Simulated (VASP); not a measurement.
Crystal: CoO.

```xyz
2
Lattice="1.5055 0.8692 2.4399 -1.5055 0.8692 2.4399 0.0000 -1.7384 2.4399" Properties=species:S:1:pos:R:3 pbc="T T T"
Co    0.0000    0.0000    0.0000
O     0.0000    0.0000    3.6599
```

Base run:

| Item | Value |
| --- | --- |
| Program | VASP 6.6.1 |
| Functional | PBE |
| Potentials or basis | VASP PAW PBE potentials, release 64 (Co_sv, O) |
| Cutoff | 700 eV |
| k mesh | 11 × 11 × 11 |
| Occupations | fermi-dirac, width 0.05 eV |
| Spin | collinear spin, ferromagnetic start |
| Starting moments | [1.71, 0.0] μB |

Its results: pressure -1.1 GPa; net moment 2.90 μB per cell; site moments Co +2.50; O +0.29 μB.

Problem. The run is repeated on the same cell with these changes: functional from PBE to PBEsol. What comes out?

Solution. Pressure -10.3 GPa; net moment 2.93 μB per cell; site moments Co +2.52; O +0.31 μB.

PBEsol binds more tightly than PBE, so the same cell stands under less pressure.

Caveats: a cell with one magnetic atom can't hold antiferromagnetic order, which such compounds often take; the cell stands under tension (at least some runs); the PAW data sets were made with another functional, which shifts forces and pressure a little (at least some runs).

Wall-clock times with 2 atoms in the input: PBE single point, 2.2 min on one MPI rank of AMD EPYC 9R45 (Zen 5); PBEsol single point, 4.2 min on one MPI rank of Intel Xeon Platinum 8488C (Sapphire Rapids). Launch command: `mpirun -np 1 vasp_std > vasp.out`. This isn't a like-for-like benchmark. The hosts were shared with other jobs, which can slow a run.
